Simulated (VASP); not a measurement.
TaC: relaxation of the atoms with PBEsol

System: TaC, a slab with vacuum.

```
C Ta
1.0
     3.13930    0.00000    0.00000
    -1.56965    2.71872    0.00000
     0.00000    0.00000   23.40808
C Ta
3 3
Direct
  0.33333 0.66667 0.36312
  0.00000 0.00000 0.47262
  0.66667 0.33333 0.58213
  0.66667 0.33333 0.41787
  0.33333 0.66667 0.52738
  0.00000 0.00000 0.63688
```

```
Program                   : VASP 6.6.1
Task                      : relaxation of the atoms
Functional                : PBEsol
Potentials or basis       : VASP PAW PBE potentials, release 64 (C, Ta_pv)
Cutoff                    : 520 eV
k mesh                    : 9 × 9 × 1
Occupations               : gaussian, width 0.1 eV
Spin                      : no spin polarisation
Dipole correction         : yes
Atoms held fixed (from 0) : [0, 1, 3]
Further INCAR settings    : ALGO = Normal; EDIFF = 1e-07; IBRION = 2; EDIFFG = -0.03; NSW = 90
```

```json
{
 "Energy gained by relaxing": "20.7 meV/atom",
 "Ionic steps": "7",
 "Band gap on the k mesh": "zero (an odd number of electrons rules out a gap without spin polarisation)"
}
```

The path:
```csv
step,energy change (eV),largest force on free atoms (eV/Å),pressure (GPa)
1,0.0000,1.7156,-4.06
2,-0.1212,0.3486,-2.82
3,-0.1220,0.2472,-2.93
4,-0.1237,0.0405,-2.89
5,-0.1237,0.0368,-2.89
6,-0.1238,0.0324,-2.86
7,-0.1240,0.0228,-2.80
```

Final structure:
```cif
data_structure
_symmetry_space_group_name_H-M 'P 1'
_symmetry_Int_Tables_number 1
_cell_length_a 3.1393
_cell_length_b 3.1393
_cell_length_c 23.4081
_cell_angle_alpha 90.000
_cell_angle_beta 90.000
_cell_angle_gamma 120.000
_cell_volume 199.78
loop_
_atom_site_label
_atom_site_type_symbol
_atom_site_fract_x
_atom_site_fract_y
_atom_site_fract_z
_atom_site_occupancy
C1 C 0.33333 0.66667 0.36312 1
C2 C 0.00000 0.00000 0.47262 1
C3 C 0.66667 0.33333 0.58456 1
Ta1 Ta 0.66667 0.33333 0.41787 1
Ta2 Ta 0.33333 0.66667 0.52842 1
Ta3 Ta 0.00000 0.00000 0.63321 1
```

Levels at points of the mesh, in eV from the Fermi level:
| k point | band 19 | band 20 | band 21 | band 22 | band 23 | band 24 | band 25 | band 26 |
| --- | --- | --- | --- | --- | --- | --- | --- | --- |
| (0.00, 0.00, 0.00) | -1.70 | -0.77 | -0.77 | -0.67 | 0.26 | 0.26 | 0.82 | 1.57 |

Run time: 5.2 min on 1 thread of Intel(R) Xeon(R) Platinum 8488C (Sapphire Rapids), with other jobs on the host, peak memory 0.34 GiB.

Caveat: the PAW data sets were made with another functional, which shifts forces and pressure a little; spin-orbit coupling is left out, which moves the levels of the heavy elements; an odd number of electrons without spin polarisation forces a metal; a magnetic or distorted state may lie lower.
